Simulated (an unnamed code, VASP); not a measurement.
SnO2 in VASP and in the unnamed code

```
Sn O
1.0
    -3.24890    3.41447    3.41402
     3.24890   -3.41447    3.41402
     3.24890    3.41447   -3.41402
Sn O
4 8
Direct
  0.00000 0.25000 0.75000
  0.00000 0.75000 0.25000
  0.50000 0.50000 0.50000
  0.50000 0.00000 0.00000
  0.19242 0.19242 0.50000
  0.69241 0.74999 0.94242
  0.19242 0.69242 0.00000
  0.30758 0.74999 0.55758
  0.69242 0.25001 0.44242
  0.30759 0.25001 0.05758
  0.80758 0.30758 0.00000
  0.80758 0.80758 0.50000
```

Alike in both runs: functional LDA; k mesh 6 × 6 × 6; occupations gaussian, width 0.02 eV; no spin polarisation.

The unnamed code relaxed the structure, and its values are those at the end. VASP's run is a single point on that final structure, the one shown.

|  | VASP | unnamed code |
| --- | --- | --- |
| version | VASP 6.6.1 | unnamed code |
| potentials or method | VASP PAW LDA potentials, release 64 (Sn_d, O) | scalar-relativistic, plane waves, PAW |
| plane-wave cutoff (eV) | 520 | 420 |
| valence electrons in the cell | 104 | 104 |

VASP gave:

- gap on the k mesh at the Fermi level (eV): 0.53
- least direct gap on the mesh (eV): 0.53
- pressure (GPa): -10.4
- rms of the force components (eV/Å): 0.011

Which values does the unnamed code return?

gap on the k mesh at the Fermi level (eV): 0.50; least direct gap on the mesh (eV): 0.50; pressure (GPa): -11.2; rms of the force components (eV/Å): 0.000.

LDA's correlation is that of Perdew and Zunger in VASP and of Perdew and Wang (1992) in the unnamed code. The unnamed code's warnings: stress scf threshold loose.

Time and hardware:

- unnamed code: 79 s of wall time on 2 threads of a virtual AMD Turin (Zen 5), started by `dft run input.yaml --threads 2 --pin off --max-ram 5120MiB --backend cpu --events-out ev --progress --plain --runs-dir out`.

Each run was timed once on a host shared with other jobs, which can slow it. The unnamed code's time covers its whole relaxation, of 4 steps. The unnamed code was a development build.
